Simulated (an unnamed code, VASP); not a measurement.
## One calculation of Ru, two programs

File INCAR:

```
SYSTEM = Ru
ALGO = Normal ; DIPOL = 0.5 0.5 0.500
EDIFF = 1E-6 ; ENCUT = 520
GGA = CA ; IDIPOL = 3
ISIF = 2 ; ISMEAR = -1
LASPH = .True. ; LCHARG = .False.
LDIPOL = .True. ; LREAL = .False.
LWAVE = .False. ; NBANDS = 51
NELM = 60 ; PREC = Accurate
SIGMA = 0.08
```

KPOINTS

```
k-points
0
Gamma
  14 9 1
  0 0 0
```

File POSCAR:

```
Ru
1.0
    2.6749329043      0.0000000000      0.0000000000
    0.0000000000      4.2243485903      0.0000000000
    0.0000000000      0.0000000000     21.4053000000
Ru
6
Direct
    0.7500000000      0.7500000000      0.3737390665
    0.2500000000      0.2500000000      0.4098136192
    0.2500000000      0.7500000000      0.4819627237
    0.7500000000      0.2500000000      0.5180372763
    0.7500000000      0.7500000000      0.5901863808
    0.2500000000      0.2500000000      0.6262609335
```

Input for the unnamed code:

```yaml
crystal:
  lattice:
    - [2.6749329043, 0.0, 0.0]
    - [0.0, 4.2243485903, 0.0]
    - [0.0, 0.0, 21.4053]
  atoms:
    - { symbol: Ru, position: [0.75, 0.75, 0.3737390665] }
    - { symbol: Ru, position: [0.25, 0.25, 0.4098136192] }
    - { symbol: Ru, position: [0.25, 0.75, 0.4819627237] }
    - { symbol: Ru, position: [0.75, 0.25, 0.5180372763] }
    - { symbol: Ru, position: [0.75, 0.75, 0.5901863808] }
    - { symbol: Ru, position: [0.25, 0.25, 0.6262609335] }
kpoints:
  mp_grid: { grid: [14, 9, 1] }
scf:
  occupations: { method: fermi_dirac, width: 0.08 }
hamiltonian:
  xc: lda
  pseudopotentials: { kind: all_electron, lapw: { basis_error: 0.001 } }
output:
  forces: true
  stress: true
  eigenvalues: true
  populations: true
  dos: { projected: true, de: 0.2, e_range: [-14, 8] }
efield:
  axis: 3
  amplitude: 0
  dipole_correction: true
```

Alike in both runs: task single point; functional LDA; k mesh 14 × 9 × 1; occupations fermi-dirac, width 0.08 eV; no spin polarisation.

```csv
,VASP,unnamed code
version,VASP 6.6.1,unnamed code
potentials or method,"VASP PAW LDA potentials, release 64 (Ru_pv), cutoff 520 eV","all-electron LAPW, scalar-relativistic"
```

The unnamed code gave:

- rms of the force components (eV/Å): 0.392

Task: What did VASP give for the same quantities?

Result: rms of the force components (eV/Å): 0.378.

LDA's correlation is that of Perdew and Zunger in VASP and of Perdew and Wang (1992) in the unnamed code. Atom by atom the forces differ by 0.018 eV/Å (rms over components). The unnamed code ran all-electron here, and VASP with PAW potentials.

Time and hardware:

- unnamed code: 6.2 min of wall time on 2 threads of an Arm Neoverse V2, started by `dft run input.yaml --threads 2 --pin off --max-ram 4096MiB --backend cpu --events-out ev --progress --plain --runs-dir out`.

Each time is that of a single run on a host shared with other jobs, which can slow it. A time includes anything else that the run computed. The unnamed code was a development build.
